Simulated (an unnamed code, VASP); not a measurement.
## Ni: VASP beside the unnamed code

```
Ni
1.0
     0.00000    2.32414    2.32414
     2.32414    0.00000    2.32414
     2.32414    2.32414    0.00000
Ni
2
Direct
  0.00000 0.00000 0.00000
  0.50000 0.50000 0.50000
```

Alike in both runs: task single point; functional PBE; k mesh 12 × 12 × 12; occupations fermi-dirac, width 0.05 eV; non-collinear spin, spin-orbit coupling.

|  | VASP | unnamed code |
| --- | --- | --- |
| version | VASP 6.6.1 | unnamed code |
| potentials or method | VASP PAW PBE potentials, release 64 (Ni) | plane waves (420 eV) with PAW, fully relativistic with spin-orbit coupling |
| plane-wave cutoff (eV) | 520 | 420 |
| valence electrons in the cell | 20 | 36 |

|  | VASP | unnamed code | unnamed code less VASP |
| --- | --- | --- | --- |
| net moment per atom (μB) | 0.53 | 0.53 | +0.008 |

With one functional, cell and mesh, what is left measures potentials, basis and numerics. VASP's potentials hold 20 valence electrons a cell and the unnamed code's 36, so a difference there can come from the potentials and not from the codes.
